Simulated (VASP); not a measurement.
# HfSc (P-6m2) in VASP: a series of runs, part 2 of 2

VASP 6.6.1.

**4. Single point, LDA, collinear spin**

The input, INCAR:

```
  PREC = Accurate
  ENCUT = 520
  EDIFF = 1E-6
  ISMEAR = -1
  SIGMA = 0.03
  LREAL = F
  LASPH = T
  NELM = 150
  ALGO = Normal
  ISIF = 2
  LWAVE = F
  LCHARG = F
  ISPIN = 2
  MAGMOM = 0.6 0.6
  LORBIT = 11
  NUPDOWN = 1.2
  LMAXMIX = 4
  GGA = CA
  NBANDS = 22
```

The input, KPOINTS:

```
Automatic mesh
0
Gamma
  10 10 6
```

The input, POSCAR:

```
HfSc
1.0
    3.2401204000      0.0000000000      0.0000000000
   -1.6200602000      2.8060265777      0.0000000000
    0.0000000000      0.0000000000      5.1041293100
Hf Sc
1 1
Direct
    0.6666666667      0.3333333333      0.5000000000
    0.3333333333      0.6666666667      0.0000000000
```

Potentials or basis: VASP PAW LDA potentials, release 64 (Hf_pv, Sc_sv).

The run is started by

```sh
$ cat potpaw_LDA.64/Hf_pv/POTCAR potpaw_LDA.64/Sc_sv/POTCAR > POTCAR
$ mpirun -np 1 vasp_std > vasp.out
```

OUTCAR:

```text
PREC = Accurate
   ENCUT = 520
   EDIFF = 1E-6
   ISMEAR = -1
   LREAL = F
   LASPH = T
   NELM = 150
   ISIF = 2
   ISPIN = 2
   LORBIT = 11
   NUPDOWN = 1.2
   GGA = CA

 ion  position               nearest neighbor table
   1  0.667  0.333  0.500-   2 3.16   2 3.16   2 3.16   2 3.16   2 3.16   2 3.16
   2  0.333  0.667  0.000-   1 3.16   1 3.16   1 3.16   1 3.16   1 3.16   1 3.16

  LATTYP: Found a hexagonal cell.
 ALAT       =     3.2401204000
 C/A-ratio  =     1.5752900139

  Lattice vectors:

 A1 = (   3.2401204000,   0.0000000000,   0.0000000000)
 A2 = (  -1.6200602000,   2.8060265777,   0.0000000000)
 A3 = (   0.0000000000,   0.0000000000,   5.1041293100)

Analysis of symmetry for initial positions (statically):
=====================================================================
 Subroutine PRICEL returns:
 Original cell was already a primitive cell.

 Routine SETGRP: Setting up the symmetry group for a
 hexagonal supercell.

 Subroutine GETGRP returns: Found 12 space group operations
 (whereof 12 operations were pure point group operations)
 out of a pool of 24 trial point group operations.

The static configuration has the point symmetry D_3h.

Analysis of symmetry for dynamics (positions and initial velocities):
=====================================================================
 Subroutine PRICEL returns:
 Original cell was already a primitive cell.

 Routine SETGRP: Setting up the symmetry group for a
 hexagonal supercell.

 Subroutine GETGRP returns: Found 12 space group operations
 (whereof 12 operations were pure point group operations)
 out of a pool of 24 trial point group operations.

The dynamic configuration has the point symmetry D_3h.

Analysis of structural, dynamic, and magnetic symmetry:
=====================================================================
 Subroutine PRICEL returns:
 Original cell was already a primitive cell.

 Routine SETGRP: Setting up the symmetry group for a
 hexagonal supercell.

 Subroutine GETGRP returns: Found 12 space group operations
 (whereof 12 operations were pure point group operations)
 out of a pool of 24 trial point group operations.

The overall configuration has the point symmetry D_3h.

 Subroutine INISYM returns: Found 12 space group operations
 (whereof 12 operations are pure point group operations),
 and found     1 'primitive' translations

----------------------------------------------------------------------------------------

                                     Primitive cell

  volume of cell :      46.4060

  direct lattice vectors                    reciprocal lattice vectors
     3.240120400  0.000000000  0.000000000     0.308630506  0.178187906  0.000000000
    -1.620060200  2.806026578  0.000000000     0.000000000  0.356375812  0.000000000
     0.000000000  0.000000000  5.104129310     0.000000000  0.000000000  0.195919801

  length of vectors
     3.240120400  3.240120400  5.104129310     0.356375812  0.356375812  0.195919801

  position of ions in fractional coordinates (direct lattice)
     0.666666667  0.333333333  0.500000000
     0.333333333  0.666666667  0.000000000

  ion indices of the primitive-cell ions
   primitive index   ion index
[... 64 lines left out ...]
 SYSTEM =  unknown system
   PREC   = accura    normal or accurate (medium, high low for compatibility)
   ISTART =      0    job   : 0-new  1-cont  2-samecut
   ICHARG =      2    charge: 1-file 2-atom 10-const
   ISPIN  =      2    spin polarized calculation?
   LNONCOLLINEAR =      F non collinear calculations
   LSORBIT =      F    spin-orbit coupling
   LASPH  =      T    aspherical Exc in radial PAW
   ENCUT  =  520.0 eV  38.22 Ry    6.18 a.u.   6.02  6.02  9.49*2*pi/ulx,y,z
   NELM   =    150;   NELMIN=  2; NELMDL= -5     # of ELM steps
   EDIFF  = 0.1E-05   stopping-criterion for ELM
   LREAL  =      F    real-space projection
   EDIFFG = 0.1E-04   stopping-criterion for IOM
   NSW    =      0    number of steps for IOM
   IBRION =     -1    ionic relax: 0-MD 1-quasi-New 2-CG
   NFREE  =      0    steps in history (QN), initial steepest desc. (CG)
   ISIF   =      2    stress and relaxation
   ISYM   =      2    0-nonsym 1-usesym 2-fastsym
   POTIM  = 0.5000    time-step for ionic-motion
   TEBEG  =    0.0;   TEEND  =   0.0 temperature during run
   PSTRESS=    0.0 pullay stress
   NELECT =      21.0000    total number of electrons
   NUPDOWN=       1.2000    fix difference up-down
   EMIN   =  10.00;   EMAX   =-10.00  energy-range for DOS
   EFERMI =   0.00;   METHOD = LEGACY
   ISMEAR =    -1;   SIGMA  =   0.03  broadening in eV -4-tet -1-fermi 0-gaus
   EFERMI_NEDOS =   21; number of points for ismear=-14 and -15
   IALGO  =     38    algorithm
   IMIX   =      4    mixing-type and parameters
     AMIX     =   0.40;   BMIX     =  1.00
     AMIX_MAG =   1.60;   BMIX_MAG =  1.00
  volume/ion in A,a.u.               =      23.20       156.58
  Fermi-wavevector in a.u.,A,eV,Ry     =   1.256868  2.375136 21.493363  1.579718
  Thomas-Fermi vector in A             =   2.390555
   LORBIT       =     11    0 simple, 1 ext, 2 COOP (PROOUT), +10 PAW based schemes
   GGA     = CA    functional components
   LHFCALC =     F    Hartree Fock is set to
   AEXX    =    0.0000 exact exchange contribution
   IVDW    =     0    specifies the selected vdW correction
   LEPSILON=     F    determine dielectric tensor
   LRPA    =     F    only Hartree local field effects (RPA)
 spin polarized calculation
  energy-cutoff  :      520.00
  volume of cell :       46.41
 maximum number of plane-waves:      1270
   NGX = 13   NGY = 13   NGZ = 19

 number of electron      21.0000002 magnetization       1.2000000

 Free energy of the ion-electron system (eV)
  ---------------------------------------------------
  ext. energy  EPLUGINS =         0.00000000
  ---------------------------------------------------
  free energy    TOTEN  =       -17.14820455 eV

  energy without entropy =      -17.14002032  energy(sigma->0) =      -17.14411244

 E-fermi :   3.8385     XC(G=0): -10.8508

 val. band max:        4.4544711234   @ k =   0.3000   0.3000   0.0000
 cond. band min:       3.8417346016   @ k =   0.5000   0.0000   0.5000
 fundamental gap:     -0.6127365217
 Fermi energy:         4.4663751479

 spin component 1

 k-point     1 :       0.0000    0.0000    0.0000
  band No.  band energies     occupation
      1     -44.6069      1.00000
      2     -26.4663      1.00000
      3     -26.0851      1.00000
      4     -26.0851      1.00000
      5     -23.5666      1.00000
      6     -23.4191      1.00000
[... 589 lines left out ...]
     21      13.0153      0.00000
     22      13.5013      0.00000

 [... further k-points ...]

 spin component 2

 k-point     1 :       0.0000    0.0000    0.0000
  band No.  band energies     occupation
      1     -44.3714      1.00000
      2     -26.2889      1.00000
      3     -25.9099      1.00000
      4     -25.9099      1.00000
      5     -23.3471      1.00000
      6     -23.1677      1.00000
[... 589 lines left out ...]
     21      13.3570      0.00000
     22      13.8536      0.00000

 [... further k-points ...]

------------------------ aborting loop because EDIFF is reached ----------------------------------------

  FORCE on cell =-STRESS in cart. coord.  units (eV):
  Direction    XX          YY          ZZ          XY          YZ          ZX
  --------------------------------------------------------------------------------------
  -------------------------------------------------------------------------------------
  Total       -1.8986513     -1.8986513     -1.4002229      0.0000000      0.0000000      0.0000000
  in kB      -65.5512829    -65.5512829    -48.3429497      0.0000000      0.0000000      0.0000000
  external PRESSURE =     -59.8151719 kB  Pullay stress =       0.0000000 kB

 VOLUME and BASIS-vectors are now :
 -----------------------------------------------------------------------------
  energy-cutoff  :      520.00
  volume of cell :       46.41
      direct lattice vectors                 reciprocal lattice vectors
     3.240120400  0.000000000  0.000000000     0.308630506  0.178187906  0.000000000
    -1.620060200  2.806026578  0.000000000     0.000000000  0.356375812  0.000000000
     0.000000000  0.000000000  5.104129310     0.000000000  0.000000000  0.195919801

 POSITION                                       TOTAL-FORCE (eV/Angst)
 -----------------------------------------------------------------------------------
      1.62006      0.93534      2.55206         0.000000      0.000000      0.000000
     -0.00000      1.87068      0.00000        -0.000000     -0.000000      0.000000
 -----------------------------------------------------------------------------------
    total drift:                                0.000000     -0.000000     -0.000000

  FREE ENERGIE OF THE ION-ELECTRON SYSTEM (eV)
  ---------------------------------------------------
  free  energy   TOTEN  =       -17.1482045532 eV

  energy  without entropy=      -17.1400203214  energy(sigma->0) =      -17.14411244

 total charge

# of ion       s       p       d       tot
------------------------------------------
    1        0.399   6.318   1.539   8.256
    2        2.281   6.126   1.077   9.484
--------------------------------------------------
tot          2.680  12.444   2.616  17.740

 magnetization (x)

# of ion       s       p       d       tot
------------------------------------------
    1        0.003   0.103   0.314   0.420
    2        0.008   0.048   0.286   0.342
--------------------------------------------------
tot          0.010   0.151   0.600   0.762
```

stdout:

```text
POSCAR found type information on POSCAR HfSc
 POSCAR found :  2 types and       2 ions
 scaLAPACK will be used
 LDA part: xc-table for (Slater(with rela. corr.)+CA(PZ))
 , standard interpolation
 POSCAR, INCAR and KPOINTS ok, starting setup
 FFT: planning ... GRIDC
 FFT: planning ... GRID_SOFT
 FFT: planning ... GRID
 WAVECAR not read
 entering main loop
```

Wall time 71 s (1 thread of AMD EPYC 7R13 (Zen 3), shared host); peak memory 0.19 GiB.

Results:

```yaml
Free_energy: -17.1482 eV
Pressure: -6.0 GPa
Net_moment: 1.20 μB per cell
Site_moments: Hf +0.42; Sc +0.34 μB
Valence_electrons_inside_the_program's_atomic_spheres: Hf 8.26; Sc 9.48
```

Caveat: the cell stands under tension; spin-orbit coupling is left out, which moves the levels of the heavy elements; the total moment is fixed, so each spin has its own Fermi level and the state may be an excited one.

**5. Single point, LDA, collinear spin**

The input, INCAR:

```
ALGO     = Normal         # electronic algorithm
EDIFF    = 1E-7           # SCF threshold, eV
ENCUT    = 520            # plane-wave cutoff, eV
ISIF     = 2              # what is computed and relaxed
ISMEAR   = -1             # smearing method
ISPIN    = 2              # spin polarisation
LASPH    = True           # aspherical terms in the spheres
LCHARG   = False          # write CHGCAR
LMAXMIX  = 4              # l up to which the mixer works
LORBIT   = 11             # projections on sites
LREAL    = False          # projectors in reciprocal space
LWAVE    = False          # write WAVECAR
MAGMOM   = 0.9 0.9        # initial moments
NBANDS   = 22             # bands
NELM     = 150            # most SCF steps
NUPDOWN  = 1.8            # fixed moment
PREC     = Accurate       # precision mode
SIGMA    = 0.03           # smearing width, eV
```

The input, KPOINTS:

```
k-points
0
Gamma
  10 10 6
```

POSCAR is that of step 4.

Potentials or basis: VASP PAW LDA potentials, release 64 (Hf_pv, Sc_sv).

The run is started by

```sh
$ cat potpaw_LDA.64/Hf_pv/POTCAR potpaw_LDA.64/Sc_sv/POTCAR > POTCAR
$ mpirun -np 1 vasp_std > vasp.out
```

OUTCAR:

```text
EDIFF = 1E-7
   ENCUT = 520
   ISIF = 2
   ISMEAR = -1
   ISPIN = 2
   LASPH = True
   LORBIT = 11
   LREAL = False
   NELM = 150
   NUPDOWN = 1.8
   PREC = Accurate

 ion  position               nearest neighbor table
   1  0.667  0.333  0.500-   2 3.16   2 3.16   2 3.16   2 3.16   2 3.16   2 3.16
   2  0.333  0.667  0.000-   1 3.16   1 3.16   1 3.16   1 3.16   1 3.16   1 3.16

  LATTYP: Found a hexagonal cell.
 ALAT       =     3.2401204000
 C/A-ratio  =     1.5752900139

  Lattice vectors:

 A1 = (   3.2401204000,   0.0000000000,   0.0000000000)
 A2 = (  -1.6200602000,   2.8060265777,   0.0000000000)
 A3 = (   0.0000000000,   0.0000000000,   5.1041293100)

Analysis of symmetry for initial positions (statically):
=====================================================================
 Subroutine PRICEL returns:
 Original cell was already a primitive cell.

 Routine SETGRP: Setting up the symmetry group for a
 hexagonal supercell.

 Subroutine GETGRP returns: Found 12 space group operations
 (whereof 12 operations were pure point group operations)
 out of a pool of 24 trial point group operations.

The static configuration has the point symmetry D_3h.

Analysis of symmetry for dynamics (positions and initial velocities):
=====================================================================
 Subroutine PRICEL returns:
 Original cell was already a primitive cell.

 Routine SETGRP: Setting up the symmetry group for a
 hexagonal supercell.

 Subroutine GETGRP returns: Found 12 space group operations
 (whereof 12 operations were pure point group operations)
 out of a pool of 24 trial point group operations.

The dynamic configuration has the point symmetry D_3h.

Analysis of structural, dynamic, and magnetic symmetry:
=====================================================================
 Subroutine PRICEL returns:
[... 149 lines left out ...]
  ---------------------------------------------------
  ext. energy  EPLUGINS =         0.00000000
  ---------------------------------------------------
  free energy    TOTEN  =       -16.91850439 eV

  energy without entropy =      -16.90953119  energy(sigma->0) =      -16.91401779

 E-fermi :   3.7670     XC(G=0): -10.8396

 val. band max:        4.6408455035   @ k =   0.0000   0.0000   0.0000
 cond. band min:       3.7698049993   @ k =   0.4000   0.1000   0.3333
 fundamental gap:     -0.8710405042
 Fermi energy:         4.6457331019

 spin component 1

 k-point     1 :       0.0000    0.0000    0.0000
  band No.  band energies     occupation
      1     -44.6263      1.00000
      2     -26.4724      1.00000
      3     -26.1088      1.00000
      4     -26.1088      1.00000
      5     -23.5853      1.00000
      6     -23.4439      1.00000
[... 589 lines left out ...]
     21      12.9466      0.00000
     22      13.4279      0.00000

 [... further k-points ...]

 spin component 2

 k-point     1 :       0.0000    0.0000    0.0000
  band No.  band energies     occupation
      1     -44.2825      1.00000
      2     -26.1815      1.00000
      3     -25.8363      1.00000
      4     -25.8363      1.00000
      5     -23.2400      1.00000
      6     -23.0890      1.00000
[... 589 lines left out ...]
     21      13.4584      0.00000
     22      13.9567      0.00000

 [... further k-points ...]

------------------------ aborting loop because EDIFF is reached ----------------------------------------

  FORCE on cell =-STRESS in cart. coord.  units (eV):
  Direction    XX          YY          ZZ          XY          YZ          ZX
  --------------------------------------------------------------------------------------
  -------------------------------------------------------------------------------------
  Total       -1.8020148     -1.8020148     -0.7253759      0.0000000      0.0000000      0.0000000
  in kB      -62.2148904    -62.2148904    -25.0437338      0.0000000      0.0000000      0.0000000
  external PRESSURE =     -49.8245049 kB  Pullay stress =       0.0000000 kB

 VOLUME and BASIS-vectors are now :
 -----------------------------------------------------------------------------
  energy-cutoff  :      520.00
  volume of cell :       46.41
      direct lattice vectors                 reciprocal lattice vectors
     3.240120400  0.000000000  0.000000000     0.308630506  0.178187906  0.000000000
    -1.620060200  2.806026578  0.000000000     0.000000000  0.356375812  0.000000000
     0.000000000  0.000000000  5.104129310     0.000000000  0.000000000  0.195919801

 POSITION                                       TOTAL-FORCE (eV/Angst)
 -----------------------------------------------------------------------------------
      1.62006      0.93534      2.55206         0.000000     -0.000000      0.000000
     -0.00000      1.87068      0.00000        -0.000000      0.000000      0.000000
 -----------------------------------------------------------------------------------
    total drift:                                0.000000     -0.000000     -0.000000

  FREE ENERGIE OF THE ION-ELECTRON SYSTEM (eV)
  ---------------------------------------------------
  free  energy   TOTEN  =       -16.9185043853 eV

  energy  without entropy=      -16.9095311870  energy(sigma->0) =      -16.91401779

 total charge

# of ion       s       p       d       tot
------------------------------------------
    1        0.399   6.313   1.550   8.262
    2        2.280   6.128   1.081   9.488
--------------------------------------------------
tot          2.678  12.441   2.631  17.750

 magnetization (x)

# of ion       s       p       d       tot
------------------------------------------
    1        0.006   0.149   0.502   0.658
    2        0.010   0.067   0.420   0.497
--------------------------------------------------
tot          0.016   0.217   0.922   1.155
```

stdout:

```text
POSCAR found type information on POSCAR HfSc
 POSCAR found :  2 types and       2 ions
 scaLAPACK will be used
 LDA part: xc-table for (Slater(with rela. corr.)+CA(PZ))
 , standard interpolation
 POSCAR, INCAR and KPOINTS ok, starting setup
 FFT: planning ... GRIDC
 FFT: planning ... GRID_SOFT
 FFT: planning ... GRID
 WAVECAR not read
 entering main loop
```

Run time: 77 s. Hardware: 1 thread of AMD EPYC 7R13 (Zen 3), shared host; peak memory 0.19 GiB.

What came out:

* Free energy: -16.9185 eV
* Pressure: -5.0 GPa
* Net moment: 1.80 μB per cell
* Site moments: Hf +0.66; Sc +0.50 μB
* Valence electrons inside the program's atomic spheres: Hf 8.26; Sc 9.49

Caveat: the cell stands under tension; spin-orbit coupling is left out, which moves the levels of the heavy elements; the total moment is fixed, so each spin has its own Fermi level and the state may be an excited one.

**6. Summary**

| fixed moment (μB) | pressure (GPa) | moment (μB) |
| --- | --- | --- |
| 0.8 | -6.2 | 0.80 |
| 1.2 | -6.0 | 1.20 |
| 1.8 | -5.0 | 1.80 |

Alike in all rows: task single point; level LDA; potentials or basis VASP PAW LDA potentials, release 64 (Hf_pv, Sc_sv); spin collinear; cell as given; k mesh 10 × 10 × 6; cutoff (eV) 520; smearing fermi-dirac 0.03 eV.

Caveats: the cell stands under tension; spin-orbit coupling is left out, which moves the levels of the heavy elements; the total moment is fixed, so each spin has its own Fermi level and the state may be an excited one.

Total energies depend on the potentials used, so only differences within one code and one set of settings carry meaning.
